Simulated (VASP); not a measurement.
A run of VASP 6.6.1:

INCAR

```
ALGO = Normal
EDIFF = 1E-6
ENCUT = 1340
GGA = PE
GGA_COMPAT = False
ISIF = 2
ISMEAR = 0
LASPH = True
LCHARG = False
LREAL = False
LWAVE = False
NBANDS = 26
NELM = 120
PREC = Accurate
SIGMA = 0.024
```

KPOINTS

```
k-points
0
Gamma
  9 9 5
```

Contents of POSCAR:

```
ZnO
1.0
    3.2493080000      0.0000000000      0.0000000000
   -1.6246540000      2.8139832727      0.0000000000
    0.0000000000      0.0000000000      5.2057090000
Zn O
2 2
Direct
    0.6666666667      0.3333333333      0.0000000000
    0.3333333333      0.6666666667      0.5000000000
    0.3333333333      0.6666666667      0.8790100000
    0.6666666667      0.3333333333      0.3790100000
```

Potentials or basis: VASP PAW PBE potentials, release 64 (Zn, O_h).

The run is started by

```bash
$ cat potpaw_PBE.64/Zn/POTCAR potpaw_PBE.64/O_h/POTCAR > POTCAR
$ mpirun -np 1 vasp_std > vasp.out
```

Hardware: 1 thread of Intel(R) Xeon(R) 6975P-C (Granite Rapids) (shared host).

How long does it take, and how much memory?

It took 67 s on 1 thread of Intel(R) Xeon(R) 6975P-C (Granite Rapids), with other jobs on the host, peak memory 0.39 GiB. Counts: scf iterations 15, k points 36.
